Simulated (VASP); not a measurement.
# Mg2O (I4_1/amd) in VASP: relaxation of cell and atoms with PBE

Aim: the relaxation of cell and atoms of Mg2O with PBE.

Everything below comes from runs of VASP 6.6.1. Logs are shortened: lines on timing, memory, paths and dates and some standing lists are left out, and cuts for length are marked.

## 1. The cell of the first run

The structure is tetragonal, space group I4_1/amd (No. 141). Conventional cell: a = 4.362 Å, b = 4.362 Å, c = 8.816 Å, α = 90.00°, β = 90.00°, γ = 90.00°. Mg (site symmetry 2mm) has 3 O at 2.12 to 2.18 Å within 2.8 Å. O (site symmetry -4m2) has 6 Mg at 2.12 to 2.18 Å within 2.8 Å.

## 2. Relaxation of cell and atoms, PBE

The input, INCAR:

```
  PREC = Accurate
  ENCUT = 600
  EDIFF = 1E-6
  ISMEAR = 0
  SIGMA = 0.1
  LREAL = False
  LASPH = True
  NELM = 60
  ALGO = Normal
  ISIF = 3
  LWAVE = False
  LCHARG = False
  GGA = PE
  IBRION = 2
  NSW = 100
  EDIFFG = -0.01
```

The input, KPOINTS:

```
regular mesh
0
Gamma
  12 12 12
```

The input, POSCAR:

```
Mg2O
1.0
   -2.1810466360      2.1810466360      4.4078383335
    2.1810466360     -2.1810466360      4.4078383335
    2.1810466360      2.1810466360     -4.4078383335
Mg O
4 2
Direct
    0.2409775391      0.2409775391      0.0000000000
    0.9909775391      0.4909775391      0.5000000000
    0.5090224609      0.0090224609      0.5000000000
    0.7590224609      0.7590224609      0.0000000000
    0.0000000000      0.0000000000      0.0000000000
    0.7500000000      0.2500000000      0.5000000000
```

Potentials or basis: VASP PAW PBE potentials, release 64 (Mg, O).

Command:

```sh
> cat potpaw_PBE.64/Mg/POTCAR potpaw_PBE.64/O/POTCAR > POTCAR
> mpirun -np 1 vasp_std > vasp.out
```

OUTCAR:

```text
PREC = Accurate
   ENCUT = 600
   EDIFF = 1E-6
   ISMEAR = 0
   LREAL = False
   LASPH = True
   NELM = 60
   ISIF = 3
   GGA = PE
   IBRION = 2
   NSW = 100
   EDIFFG = -0.01

 ion  position               nearest neighbor table
   1  0.241  0.241  0.000-   5 2.12   6 2.18   6 2.18   3 2.99   3 2.99   4 3.09   4 3.09   4 3.09
                             4 3.09   2 3.10   2 3.10   2 3.10   2 3.10   3 3.22   3 3.22
   2  0.991  0.491  0.500-   6 2.12   5 2.18   5 2.18   4 2.99   4 2.99   3 3.09   3 3.09   3 3.09
                             3 3.09   1 3.10   1 3.10   1 3.10   1 3.10   4 3.22   4 3.22
   3  0.509  0.009  0.500-   6 2.12   5 2.18   5 2.18   1 2.99   1 2.99   2 3.09   2 3.09   2 3.09
                             2 3.09   4 3.10   4 3.10   4 3.10   4 3.10   1 3.22   1 3.22
   4  0.759  0.759  0.000-   5 2.12   6 2.18   6 2.18   2 2.99   2 2.99   1 3.09   1 3.09   1 3.09
                             1 3.09   3 3.10   3 3.10   3 3.10   3 3.10   2 3.22   2 3.22
   5  0.000  0.000  0.000-   1 2.12   4 2.12   2 2.18   3 2.18   3 2.18   2 2.18
   6  0.750  0.250  0.500-   2 2.12   3 2.12   4 2.18   1 2.18   4 2.18   1 2.18

  LATTYP: Found a body centered tetragonal cell.
 ALAT       =     4.3620932720
 C/A-ratio  =     2.0209739034

  Lattice vectors:

 A1 = (  -2.1810466360,   2.1810466360,   4.4078383335)
 A2 = (   2.1810466360,  -2.1810466360,   4.4078383335)
 A3 = (   2.1810466360,   2.1810466360,  -4.4078383335)

Analysis of symmetry for initial positions (statically):
=====================================================================
 Subroutine PRICEL returns:
 Original cell was already a primitive cell.

 Routine SETGRP: Setting up the symmetry group for a
 body centered tetragonal supercell.

 Subroutine GETGRP returns: Found 16 space group operations
 (whereof  8 operations were pure point group operations)
 out of a pool of 16 trial point group operations.

The static configuration has the point symmetry D_2d.
 The point group associated with its full space group is D_4h.

Analysis of symmetry for dynamics (positions and initial velocities):
=====================================================================
 Subroutine PRICEL returns:
 Original cell was already a primitive cell.

 Routine SETGRP: Setting up the symmetry group for a
 body centered tetragonal supercell.

 Subroutine GETGRP returns: Found 16 space group operations
 (whereof  8 operations were pure point group operations)
 out of a pool of 16 trial point group operations.

The dynamic configuration has the point symmetry D_2d.
 The point group associated with its full space group is D_4h.

 Subroutine INISYM returns: Found 16 space group operations
 (whereof  8 operations are pure point group operations),
 and found     1 'primitive' translations

----------------------------------------------------------------------------------------

                                     Primitive cell

  volume of cell :      83.8717

  direct lattice vectors                    reciprocal lattice vectors
    -2.181046636  2.181046636  4.407838333     0.000000000  0.229247734  0.113434287
     2.181046636 -2.181046636  4.407838333     0.229247734  0.000000000  0.113434287
     2.181046636  2.181046636 -4.407838333     0.229247734  0.229247734  0.000000000

  length of vectors
     5.379866879  5.379866879  5.379866879     0.255776976  0.255776976  0.324205255

  position of ions in fractional coordinates (direct lattice)
     0.240977539  0.240977539  0.000000000
     0.990977539  0.490977539  0.500000000
     0.509022461  0.009022461  0.500000000
     0.759022461  0.759022461  0.000000000
     0.000000000  0.000000000  0.000000000
     0.750000000  0.250000000  0.500000000

  ion indices of the primitive-cell ions
   primitive index   ion index
                 1           1
                 2           2
                 3           3
                 4           4
                 5           5
                 6           6

----------------------------------------------------------------------------------------

 KPOINTS: regular mesh

Automatic generation of k-mesh.
 Grid dimensions read from file:
 generate k-points for:   12   12   12

 Generating k-lattice:

  Cartesian coordinates                     Fractional coordinates (reciprocal lattice)
     0.000000000  0.019103978  0.009452857     0.083333333  0.000000000 -0.000000000
     0.019103978  0.000000000  0.009452857     0.000000000  0.083333333 -0.000000000
     0.019103978  0.019103978  0.000000000     0.000000000  0.000000000  0.083333333

  Length of vectors
     0.021314748  0.021314748  0.027017105

  Shift w.r.t. Gamma in fractional coordinates (k-lattice)
     0.000000000  0.000000000  0.000000000

 Subroutine IBZKPT returns following result:
 ===========================================

 Found    163 irreducible k-points:

 Following reciprocal coordinates:
            Coordinates               Weight
  0.000000  0.000000  0.000000      1.000000
  0.083333  0.000000 -0.000000      8.000000
  0.166667  0.000000 -0.000000      8.000000
  0.250000  0.000000  0.000000      8.000000
  0.333333  0.000000  0.000000      8.000000
  0.416667  0.000000  0.000000      8.000000
[... 16 lines left out ...]
  0.500000  0.166667  0.000000     16.000000
 -0.416667  0.166667  0.000000     16.000000
 [... further k-points ...]
   k-points           NKPTS =    163   k-points in BZ     NKDIM =    163   number of bands    NBANDS=     14
   number of dos      NEDOS =    301   number of ions     NIONS =      6
   total plane-waves  NPLWV = 110592
   dimension x,y,z NGX =    48 NGY =   48 NGZ =   48
   dimension x,y,z NGXF=    96 NGYF=   96 NGZF=   96
   ions per type =               4   2
   NGX,Y,Z   is equivalent  to a cutoff of  14.83, 14.83, 14.83 a.u.
   NGXF,Y,Z  is equivalent  to a cutoff of  29.67, 29.67, 29.67 a.u.
 SYSTEM =  unknown system
   PREC   = accura    normal or accurate (medium, high low for compatibility)
   ISTART =      0    job   : 0-new  1-cont  2-samecut
   ICHARG =      2    charge: 1-file 2-atom 10-const
   ISPIN  =      1    spin polarized calculation?
   LNONCOLLINEAR =      F non collinear calculations
   LSORBIT =      F    spin-orbit coupling
   LASPH  =      T    aspherical Exc in radial PAW
   ENCUT  =  600.0 eV  44.10 Ry    6.64 a.u.  10.74 10.74 10.74*2*pi/ulx,y,z
   NELM   =     60;   NELMIN=  2; NELMDL= -5     # of ELM steps
   EDIFF  = 0.1E-05   stopping-criterion for ELM
   LREAL  =      F    real-space projection
   EDIFFG = -.1E-01   stopping-criterion for IOM
   NSW    =    100    number of steps for IOM
   IBRION =      2    ionic relax: 0-MD 1-quasi-New 2-CG
   NFREE  =      1    steps in history (QN), initial steepest desc. (CG)
   ISIF   =      3    stress and relaxation
   ISYM   =      2    0-nonsym 1-usesym 2-fastsym
   POTIM  = 0.5000    time-step for ionic-motion
   TEBEG  =    0.0;   TEEND  =   0.0 temperature during run
   PSTRESS=    0.0 pullay stress
   NELECT =      20.0000    total number of electrons
   NUPDOWN=      -1.0000    fix difference up-down
   EMIN   =  10.00;   EMAX   =-10.00  energy-range for DOS
   EFERMI =   0.00;   METHOD = LEGACY
   ISMEAR =     0;   SIGMA  =   0.10  broadening in eV -4-tet -1-fermi 0-gaus
   EFERMI_NEDOS =   21; number of points for ismear=-14 and -15
   IALGO  =     38    algorithm
   IMIX   =      4    mixing-type and parameters
     AMIX     =   0.40;   BMIX     =  1.00
     AMIX_MAG =   1.60;   BMIX_MAG =  1.00
  volume/ion in A,a.u.               =      13.98        94.33
  Fermi-wavevector in a.u.,A,eV,Ry     =   1.015188  1.918426 14.022245  1.030606
  Thomas-Fermi vector in A             =   2.148459
   LORBIT       =      0    0 simple, 1 ext, 2 COOP (PROOUT), +10 PAW based schemes
   GGA     = PE    functional components
   LHFCALC =     F    Hartree Fock is set to
   AEXX    =    0.0000 exact exchange contribution
   IVDW    =     0    specifies the selected vdW correction
   LEPSILON=     F    determine dielectric tensor
   LRPA    =     F    only Hartree local field effects (RPA)
 conjugate gradient relaxation of ions
 non-spin polarized calculation
 Gauss-broadening in eV      SIGMA  =   0.10
  energy-cutoff  :      600.00
  volume of cell :       83.87
 maximum number of plane-waves:      2825
 NGX is ok and might be reduce to    48

--------------------------------------- Ionic step        1  -------------------------------------------

 number of electron      19.9999997 magnetization

 Free energy of the ion-electron system (eV)
  ---------------------------------------------------
  ext. energy  EPLUGINS =         0.00000000
  ---------------------------------------------------
  free energy    TOTEN  =       -25.11153040 eV

  energy without entropy =      -25.10844317  energy(sigma->0) =      -25.10998679

 E-fermi :   4.9547     XC(G=0):  -9.6761

 val. band max:        4.9497346044   @ k =  -0.1667   0.4167   0.1667
 cond. band min:       4.9603501467   @ k =  -0.2500   0.0833   0.0000
 fundamental gap:      0.0106155423
 Fermi energy:         4.9547063530

 k-point     1 :       0.0000    0.0000    0.0000
  band No.  band energies     occupation
      1     -15.3104      2.00000
      2     -14.6501      2.00000
      3      -2.0153      2.00000
      4      -1.1322      2.00000
      5      -1.1322      2.00000
      6      -0.7444      2.00000
      7      -0.7444      2.00000
      8      -0.2699      2.00000
      9      -0.1014      2.00000
     10       5.8163      0.00000
     11       6.3425      0.00000
     12       8.0643      0.00000
     13       8.0643      0.00000
     14       8.9921      0.00000

 k-point     2 :       0.0833    0.0000   -0.0000
  band No.  band energies     occupation
      1     -15.2991      2.00000
      2     -14.6560      2.00000
      3      -2.0150      2.00000
      4      -1.2371      2.00000
      5      -1.1569      2.00000
      6      -0.9605      2.00000
      7      -0.7082      2.00000
      8      -0.1905      2.00000
      9       0.1818      2.00000
     10       5.5755      0.00000
     11       6.5568      0.00000
     12       7.8730      0.00000
     13       7.9147      0.00000
     14       8.8729      0.00000
[... 516 lines left out ...]
 POSITION                                       TOTAL-FORCE (eV/Angst)
 -----------------------------------------------------------------------------------
      0.00000      0.00000      2.11617         0.000000     -0.000000      0.019693
      0.00000      2.17872      4.31033        -0.000000      0.000000      0.019693
      0.00000      2.17872      0.07799        -0.000000      0.000000     -0.019693
      2.17872      2.17872      2.27215         0.000000     -0.000000     -0.019693
      0.00000      0.00000      0.00000        -0.000000     -0.000000      0.000000
      0.00000      2.17872      2.19416        -0.000000     -0.000000      0.000000
 -----------------------------------------------------------------------------------
    total drift:                                0.000000     -0.000000     -0.000000

  FREE ENERGIE OF THE ION-ELECTRON SYSTEM (eV)
  ---------------------------------------------------
  free  energy   TOTEN  =       -25.1128271955 eV

  energy  without entropy=      -25.1097712372  energy(sigma->0) =      -25.11129922

--------------------------------------- Ionic step        5  -------------------------------------------

 number of electron      19.9999997 magnetization

 Free energy of the ion-electron system (eV)
  ---------------------------------------------------
  ext. energy  EPLUGINS =         0.00000000
  ---------------------------------------------------
  free energy    TOTEN  =       -25.11319131 eV

  energy without entropy =      -25.11012812  energy(sigma->0) =      -25.11165971

 E-fermi :   5.0095     XC(G=0):  -9.7017

 val. band max:        4.9995007769   @ k =  -0.2500   0.0833   0.0000
 cond. band min:       5.0144023517   @ k =  -0.1667   0.4167   0.1667
 fundamental gap:      0.0149015748
 Fermi energy:         5.0095157540

 k-point     1 :       0.0000    0.0000    0.0000
  band No.  band energies     occupation
      1     -15.2913      2.00000
      2     -14.6166      2.00000
      3      -1.9852      2.00000
      4      -1.1076      2.00000
      5      -1.1076      2.00000
      6      -0.7105      2.00000
      7      -0.7105      2.00000
      8      -0.2437      2.00000
      9      -0.0792      2.00000
     10       5.8928      0.00000
     11       6.4211      0.00000
     12       8.0840      0.00000
     13       8.0840      0.00000
     14       9.0419      0.00000

 k-point     2 :       0.0833    0.0000   -0.0000
  band No.  band energies     occupation
      1     -15.2799      2.00000
      2     -14.6227      2.00000
      3      -1.9855      2.00000
      4      -1.2127      2.00000
      5      -1.1328      2.00000
      6      -0.9289      2.00000
      7      -0.6737      2.00000
      8      -0.1663      2.00000
      9       0.2103      2.00000
     10       5.6441      0.00000
     11       6.6363      0.00000
     12       7.9072      0.00000
     13       7.9322      0.00000
     14       8.9265      0.00000
[... 387 lines left out ...]
 VOLUME and BASIS-vectors are now :
 -----------------------------------------------------------------------------
  energy-cutoff  :      600.00
  volume of cell :       83.32
      direct lattice vectors                 reciprocal lattice vectors
    -2.181596715  2.181596715  4.376690841     0.000000000  0.229189931  0.114241562
     2.181596715 -2.181596715  4.376690841     0.229189931  0.000000000  0.114241562
     2.181596715  2.181596715 -4.376690841     0.229189931  0.229189931  0.000000000

 POSITION                                       TOTAL-FORCE (eV/Angst)
 -----------------------------------------------------------------------------------
      0.00000      0.00000      2.11399        -0.000000     -0.000000      0.007953
      0.00000      2.18160      4.30234         0.000000      0.000000      0.007953
     -0.00000      2.18160      0.07436        -0.000000     -0.000000     -0.007953
      0.00000      0.00000      6.63939         0.000000      0.000000     -0.007953
      0.00000      0.00000      0.00000        -0.000000     -0.000000      0.000000
      0.00000      2.18160      2.18835        -0.000000     -0.000000      0.000000
 -----------------------------------------------------------------------------------
    total drift:                                0.000000     -0.000000      0.000000

  FREE ENERGIE OF THE ION-ELECTRON SYSTEM (eV)
  ---------------------------------------------------
  free  energy   TOTEN  =       -25.1131913082 eV

  energy  without entropy=      -25.1101281167  energy(sigma->0) =      -25.11165971

 reached required accuracy - stopping structural energy minimisation
```

Wall time 7 min (1 thread of Intel Xeon 6975P-C (Granite Rapids), shared host); peak memory 0.5 GiB.

Results:

| Quantity | Value |
| --- | --- |
| Free energy | -25.1132 eV |
| Relaxed volume | 13.89 Å³/atom |
| Relaxed cell | a = 5.355 Å, b = 5.355 Å, c = 5.355 Å, α = 131.92°, β = 131.92°, γ = 70.36° |
| Space group after relaxing (to 0.1 Å) | I4_1/amd (No. 141) |
| Energy gained by relaxing | 0.3 meV/atom |
| Ionic steps | 5 |
| Pressure after relaxing | 0.0 GPa |
| Largest force after relaxing | 0.008 eV/Å |
| Band gap on the k mesh | zero (bands 10 and 11 overlap by 1.30 eV) |

Forces on the atoms (eV/Å):
```
Mg   0.000  0.000  0.008
Mg   0.000  0.000  0.008
Mg   0.000  0.000 -0.008
Mg   0.000  0.000 -0.008
O    0.000  0.000  0.000
O    0.000  0.000  0.000
```

Step by step:
```csv
step,energy change (eV),largest force (eV/Å),pressure (GPa),volume (Å³)
1,0.0000,0.0012,-0.52,83.87
2,-0.0011,0.0237,0.06,83.32
3,-0.0011,0.0237,0.04,83.32
4,-0.0013,0.0197,0.03,83.32
5,-0.0017,0.0080,-0.01,83.32
```

Final structure:
```
Mg O
1.0
    -2.18160    2.18160    4.37669
     2.18160   -2.18160    4.37669
     2.18160    2.18160   -4.37669
Mg O
4 2
Direct
  0.24151 0.24151 0.00000
  0.99151 0.49151 0.50000
  0.50849 0.00849 0.50000
  0.75849 0.75849 0.00000
  0.00000 0.00000 0.00000
  0.75000 0.25000 0.50000
```
